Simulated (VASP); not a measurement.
# Ge in VASP: single point with LDA

Aim: the single point of Ge with LDA.

All numbers are computed with VASP 6.6.1; they aren't measurements. Logs are shortened: lines on timing, memory, paths and dates and some standing lists are left out, and cuts for length are marked.

### 1 The cell of the first run

The cell holds a sheet with vacuum, 2 atoms: a = 3.952 Å, b = 3.952 Å, c = 25.160 Å, α = 90.00°, β = 90.00°, γ = 120.00°.

### 2 Single point, LDA

Contents of INCAR:

```
SYSTEM = Ge
ALGO = Normal
DIPOL = 0.5 0.5 0.292
EDIFF = 1E-6
ENCUT = 410
GGA_COMPAT = .False.
IDIPOL = 3
ISIF = 2
ISMEAR = 0
LASPH = .True.
LCHARG = .False.
LDIPOL = .True.
LREAL = .False.
LWAVE = .False.
NBANDS = 21
NELM = 120
NELMDL = -8
PREC = Accurate
SIGMA = 0.03
```

Contents of KPOINTS:

```
k-points
0
Gamma
  12 12 1
  0 0 0
```

Contents of POSCAR:

```
Ge
1.0
    3.9515200839      0.0000000000      0.0000000000
   -1.9757600419      3.4221167762      0.0000000000
    0.0000000000      0.0000000000     25.1599999975
Ge
2
Direct
    0.3333333333      0.6666666667      0.2790766481
    0.6666666667      0.3333333333      0.3043891708
```

Potentials or basis: VASP PAW LDA potentials, release 64 (Ge_d).

On the command line:

```
$ cat potpaw_LDA.64/Ge_d/POTCAR > POTCAR
$ mpirun -np 1 vasp_std > vasp.out
```

OUTCAR:

```text
SYSTEM = Ge
   EDIFF = 1E-6
   ENCUT = 410
   ISIF = 2
   ISMEAR = 0
   LASPH = .True.
   LREAL = .False.
   NELM = 120
   NELMDL = -8
   PREC = Accurate

 ion  position               nearest neighbor table
   1  0.333  0.667  0.279-   2 2.37   2 2.37   2 2.37
   2  0.667  0.333  0.304-   1 2.37   1 2.37   1 2.37

  LATTYP: Found a hexagonal cell.
 ALAT       =     3.9515200839
 C/A-ratio  =     6.3671699658

  Lattice vectors:

 A1 = (   3.9515200839,   0.0000000000,   0.0000000000)
 A2 = (  -1.9757600419,   3.4221167762,   0.0000000000)
 A3 = (   0.0000000000,   0.0000000000,  25.1599999975)

Analysis of symmetry for initial positions (statically):
=====================================================================
 Subroutine PRICEL returns:
 Original cell was already a primitive cell.

 Routine SETGRP: Setting up the symmetry group for a
 hexagonal supercell.

 Subroutine GETGRP returns: Found 12 space group operations
 (whereof  6 operations were pure point group operations)
 out of a pool of 24 trial point group operations.

The static configuration has the point symmetry C_3v.
 The point group associated with its full space group is D_3d.

Analysis of symmetry for dynamics (positions and initial velocities):
=====================================================================
 Subroutine PRICEL returns:
 Original cell was already a primitive cell.

 Routine SETGRP: Setting up the symmetry group for a
 hexagonal supercell.

 Subroutine GETGRP returns: Found 12 space group operations
 (whereof  6 operations were pure point group operations)
 out of a pool of 24 trial point group operations.

The dynamic configuration has the point symmetry C_3v.
 The point group associated with its full space group is D_3d.

 Subroutine INISYM returns: Found 12 space group operations
 (whereof  6 operations are pure point group operations),
 and found     1 'primitive' translations

----------------------------------------------------------------------------------------

                                     Primitive cell

  volume of cell :     340.2277

  direct lattice vectors                    reciprocal lattice vectors
     3.951520084  0.000000000  0.000000000     0.253067169  0.146108398  0.000000000
    -1.975760042  3.422116776  0.000000000     0.000000000  0.292216796  0.000000000
     0.000000000  0.000000000 25.159999998     0.000000000  0.000000000  0.039745628

  length of vectors
     3.951520084  3.951520084 25.159999998     0.292216796  0.292216796  0.039745628

  position of ions in fractional coordinates (direct lattice)
     0.333333333  0.666666667  0.279076648
     0.666666667  0.333333333  0.304389171

  ion indices of the primitive-cell ions
   primitive index   ion index
                 1           1
                 2           2

----------------------------------------------------------------------------------------

 KPOINTS: k-points

Automatic generation of k-mesh.
 Grid dimensions read from file:
 generate k-points for:   12   12    1

 Generating k-lattice:

  Cartesian coordinates                     Fractional coordinates (reciprocal lattice)
     0.021088931  0.012175700  0.000000000     0.083333333  0.000000000  0.000000000
     0.000000000  0.024351400  0.000000000     0.000000000  0.083333333  0.000000000
     0.000000000  0.000000000  0.039745628     0.000000000  0.000000000  1.000000000

  Length of vectors
     0.024351400  0.024351400  0.039745628

  Shift w.r.t. Gamma in fractional coordinates (k-lattice)
     0.000000000  0.000000000  0.000000000

 Subroutine IBZKPT returns following result:
 ===========================================

 Found     19 irreducible k-points:

 Following reciprocal coordinates:
            Coordinates               Weight
  0.000000  0.000000  0.000000      1.000000
  0.083333  0.000000  0.000000      6.000000
  0.166667  0.000000  0.000000      6.000000
  0.250000 -0.000000  0.000000      6.000000
  0.333333 -0.000000  0.000000      6.000000
  0.416667 -0.000000  0.000000      6.000000
[... 11 lines left out ...]
  0.333333  0.250000  0.000000     12.000000
  0.333333  0.333333  0.000000      2.000000
   k-points           NKPTS =     19   k-points in BZ     NKDIM =     19   number of bands    NBANDS=     21
   number of dos      NEDOS =    301   number of ions     NIONS =      2
   total plane-waves  NPLWV = 131712
   dimension x,y,z NGX =    28 NGY =   28 NGZ =  168
   dimension x,y,z NGXF=    56 NGYF=   56 NGZF=  336
   ions per type =               2
   NGX,Y,Z   is equivalent  to a cutoff of  11.78, 11.78, 11.10 a.u.
   NGXF,Y,Z  is equivalent  to a cutoff of  23.56, 23.56, 22.20 a.u.
 SYSTEM =  Ge
   PREC   = accura    normal or accurate (medium, high low for compatibility)
   ISTART =      0    job   : 0-new  1-cont  2-samecut
   ICHARG =      2    charge: 1-file 2-atom 10-const
   ISPIN  =      1    spin polarized calculation?
   LNONCOLLINEAR =      F non collinear calculations
   LSORBIT =      F    spin-orbit coupling
   LASPH  =      T    aspherical Exc in radial PAW
   ENCUT  =  410.0 eV  30.13 Ry    5.49 a.u.   6.52  6.52 41.54*2*pi/ulx,y,z
   NELM   =    120;   NELMIN=  2; NELMDL= -8     # of ELM steps
   EDIFF  = 0.1E-05   stopping-criterion for ELM
   LREAL  =      F    real-space projection
   EDIFFG = 0.1E-04   stopping-criterion for IOM
   NSW    =      0    number of steps for IOM
   IBRION =     -1    ionic relax: 0-MD 1-quasi-New 2-CG
   NFREE  =      0    steps in history (QN), initial steepest desc. (CG)
   ISIF   =      2    stress and relaxation
   ISYM   =      2    0-nonsym 1-usesym 2-fastsym
   POTIM  = 0.5000    time-step for ionic-motion
   TEBEG  =    0.0;   TEEND  =   0.0 temperature during run
   PSTRESS=    0.0 pullay stress
   NELECT =      28.0000    total number of electrons
   NUPDOWN=      -1.0000    fix difference up-down
   EMIN   =  10.00;   EMAX   =-10.00  energy-range for DOS
   EFERMI =   0.00;   METHOD = LEGACY
   ISMEAR =     0;   SIGMA  =   0.03  broadening in eV -4-tet -1-fermi 0-gaus
   EFERMI_NEDOS =   21; number of points for ismear=-14 and -15
   IALGO  =     38    algorithm
   IMIX   =      4    mixing-type and parameters
     AMIX     =   0.40;   BMIX     =  1.00
     AMIX_MAG =   1.60;   BMIX_MAG =  1.00
  volume/ion in A,a.u.               =     170.11      1147.98
  Fermi-wavevector in a.u.,A,eV,Ry     =   0.712094  1.345663  6.899223  0.507079
  Thomas-Fermi vector in A             =   1.799379
   LORBIT       =      0    0 simple, 1 ext, 2 COOP (PROOUT), +10 PAW based schemes
   GGA     = CA    functional components
   LHFCALC =     F    Hartree Fock is set to
   AEXX    =    0.0000 exact exchange contribution
   IVDW    =     0    specifies the selected vdW correction
   LEPSILON=     F    determine dielectric tensor
   LRPA    =     F    only Hartree local field effects (RPA)
 non-spin polarized calculation
 Gauss-broadening in eV      SIGMA  =   0.03
  energy-cutoff  :      410.00
  volume of cell :      340.23
 maximum number of plane-waves:      6491
 NGX is ok and might be reduce to    28

 dipolmoment           0.000000      0.000000      0.000000 electrons x Angstroem

 number of electron      27.9999984 magnetization

 dipolmoment           0.000000      0.000000     -0.000000 electrons x Angstroem

 Free energy of the ion-electron system (eV)
  ---------------------------------------------------
  ext. energy  EPLUGINS =         0.00000000
  ---------------------------------------------------
  free energy    TOTEN  =        -9.15507718 eV

  energy without entropy =       -9.15460702  energy(sigma->0) =       -9.15484210

 E-fermi :  -3.4840     XC(G=0):  -1.9083

 val. band max:       -3.4840053703   @ k =   0.3333   0.3333   0.0000
 cond. band min:      -3.4840032889   @ k =   0.3333   0.3333   0.0000
 fundamental gap:      0.0000020814
 Fermi energy:        -3.4840043296

 k-point     1 :       0.0000    0.0000    0.0000
  band No.  band energies     occupation
      1     -28.1850      2.00000
      2     -28.1850      2.00000
      3     -28.1260      2.00000
      4     -28.1260      2.00000
      5     -28.1184      2.00000
      6     -28.0214      2.00000
[... 13 lines left out ...]
     20       1.2209      0.00000
     21       1.7228      0.00000

 k-point     2 :       0.0833    0.0000    0.0000
  band No.  band energies     occupation
      1     -28.1900      2.00000
      2     -28.1895      2.00000
      3     -28.1319      2.00000
      4     -28.1204      2.00000
      5     -28.1089      2.00000
      6     -28.0173      2.00000
[... 13 lines left out ...]
     20       1.3033      0.00000
     21       1.7632      0.00000

 k-point     3 :       0.1667    0.0000    0.0000
  band No.  band energies     occupation
      1     -28.1995      2.00000
      2     -28.1987      2.00000
      3     -28.1410      2.00000
      4     -28.1085      2.00000
      5     -28.0945      2.00000
      6     -28.0064      2.00000
[... 13 lines left out ...]
     20       1.5932      0.00000
     21       1.8728      0.00000
[... 337 lines left out ...]
 k-point    18 :       0.3333    0.2500    0.0000
  band No.  band energies     occupation
      1     -28.2476      2.00000
      2     -28.1901      2.00000
      3     -28.1821      2.00000
      4     -28.0788      2.00000
      5     -28.0263      2.00000
      6     -28.0022      2.00000
[... 13 lines left out ...]
     20       3.8193      0.00000
     21       4.3103      0.00000

 k-point    19 :       0.3333    0.3333    0.0000
  band No.  band energies     occupation
      1     -28.2514      2.00000
      2     -28.1858      2.00000
      3     -28.1858      2.00000
      4     -28.0761      2.00000
      5     -28.0085      2.00000
      6     -28.0085      2.00000
[... 13 lines left out ...]
     20       3.5080      0.00000
     21       3.6380      0.00000

------------------------ aborting loop because EDIFF is reached ----------------------------------------

 vacuum level on the upper side and lower side of the slab       (xc-potential included)        -0.007        -0.007

  FORCE on cell =-STRESS in cart. coord.  units (eV):
  Direction    XX          YY          ZZ          XY          YZ          ZX
  --------------------------------------------------------------------------------------
  -------------------------------------------------------------------------------------
  Total       -0.0581289     -0.0581289     -0.1100591     -0.0000000      0.0000000     -0.0000000
  in kB       -0.2737366     -0.2737366     -0.5182829     -0.0000000      0.0000000     -0.0000000
  external PRESSURE =      -0.3552520 kB  Pullay stress =       0.0000000 kB

 VOLUME and BASIS-vectors are now :
 -----------------------------------------------------------------------------
  energy-cutoff  :      410.00
  volume of cell :      340.23
      direct lattice vectors                 reciprocal lattice vectors
     3.951520084  0.000000000  0.000000000     0.253067169  0.146108398  0.000000000
    -1.975760042  3.422116776  0.000000000     0.000000000  0.292216796  0.000000000
     0.000000000  0.000000000 25.159999998     0.000000000  0.000000000  0.039745628

 POSITION                                       TOTAL-FORCE (eV/Angst)
 -----------------------------------------------------------------------------------
     -0.00000      2.28141      7.02157         0.000000      0.000000     -0.003325
      1.97576      1.14071      7.65843        -0.000000     -0.000000      0.003325
 -----------------------------------------------------------------------------------
    total drift:                                0.000000     -0.000000      0.000013

  FREE ENERGIE OF THE ION-ELECTRON SYSTEM (eV)
  ---------------------------------------------------
  free  energy   TOTEN  =        -9.1550771770 eV

  energy  without entropy=       -9.1546070190  energy(sigma->0) =       -9.15484210

 vacuum level on the upper side and lower side of the slab         1.210         1.210
```

Wall time 3.2 min (1 thread of Intel Xeon (Emerald Rapids), shared host); peak memory 0.3 GiB.

What came out:

| Item | Value |
| --- | --- |
| Free energy | -9.1551 eV |
| Largest force | 0.003 eV/Å |
| Band gap on the k mesh | zero (filled and empty bands touch) |

Forces on the atoms (eV/Å):
```
Ge   0.000  0.000 -0.003
Ge   0.000  0.000  0.003
```

Levels at points of the mesh, in eV from the Fermi level:
```tsv
k point	band 12	band 13	band 14	band 15	band 16	band 17
(0.00, 0.00, 0.00)	-3.55	-0.51	-0.51	0.67	2.36	3.96
(0.50, 0.00, 0.00)	-7.64	-2.16	-1.19	0.69	1.57	5.57
```
